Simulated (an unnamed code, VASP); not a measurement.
Two plane-wave programs on Pb

```
CELL_PARAMETERS angstrom
-3.14852 3.14852 1.67940
3.14852 -3.14852 1.67940
3.14852 3.14852 -1.67940
ATOMIC_POSITIONS crystal
Pb 0.62500 0.87500 0.75000
Pb 0.37500 0.12500 0.25000
```

Alike in both runs: functional PBE; k mesh 14 × 14 × 14; occupations fermi-dirac, width 0.05 eV; no spin polarisation.

The unnamed code relaxed the structure, and its values are those at the end. VASP's run is a single point on that final structure, the one shown.

|  | VASP | unnamed code |
| --- | --- | --- |
| version | VASP 6.6.1 | unnamed code |
| potentials or method | VASP PAW PBE potentials, release 64 (Pb_d) | PAW with the unnamed code's default frozen-core files, scalar-relativistic |
| plane-wave cutoff (eV) | 520 | 420 |
| valence electrons in the cell | 28 | 28 |

|  | VASP | unnamed code | unnamed code less VASP |
| --- | --- | --- | --- |
| pressure (GPa) | -0.1 | 0.0 | +0.06 |

Neither program's run includes spin-orbit coupling.

Time and hardware:

- unnamed code: 54 s of wall time on 1 thread of an Arm Neoverse V1, started by `dft run input.yaml --threads 1 --pin off --max-ram 2048MiB --backend cpu --events-out ev --progress --plain --runs-dir out`.

Each run was timed once on a shared host, so it is rough. The unnamed code's time covers its whole relaxation, of 5 steps. The unnamed code was a development build.
